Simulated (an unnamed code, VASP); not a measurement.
# Hg: VASP beside the unnamed code

```xyz
1
Lattice="-1.7292 1.7292 1.7292 1.7292 -1.7292 1.7292 1.7292 1.7292 -1.7292" Properties=species:S:1:pos:R:3 pbc="T T T"
Hg    0.0000    0.0000    0.0000
```

Alike in both runs: task single point; functional r2SCAN; k mesh 15 × 15 × 15; occupations fermi-dirac, width 0.1 eV; no spin polarisation.

|  | VASP | unnamed code |
| --- | --- | --- |
| version | VASP 6.6.1 | unnamed code |
| potentials or method | VASP PAW PBE potentials, release 64 (Hg) | PAW with the unnamed code's default frozen-core files, scalar-relativistic |
| plane-wave cutoff (eV) | 550 | 500 |
| valence electrons in the cell | 12 | 20 |

VASP gave:

- gap on the k mesh at the Fermi level (eV): none
- pressure (GPa): 14.3

Question: Which values does the unnamed code return?

Answer: gap on the k mesh at the Fermi level (eV): none; pressure (GPa): 13.3.

VASP's potentials were made for PBE, not for r2SCAN. A gap of «none» marks a metal or a gap that the smearing closes. VASP's potentials hold 12 valence electrons a cell and the unnamed code's 20, so a difference there can come from the potentials and not from the codes.

Spin-orbit coupling is off throughout.

Cost of the runs:

- unnamed code: 6.2 s of wall time on 1 thread of an Arm Neoverse V1, started by `dft run input.yaml --threads 1 --pin off --max-ram 2048MiB --backend cpu --events-out ev --progress --plain --runs-dir out`.

Each time is that of a single run on a shared host, so it is rough. A time includes anything else that the run computed. The unnamed code was a development build.
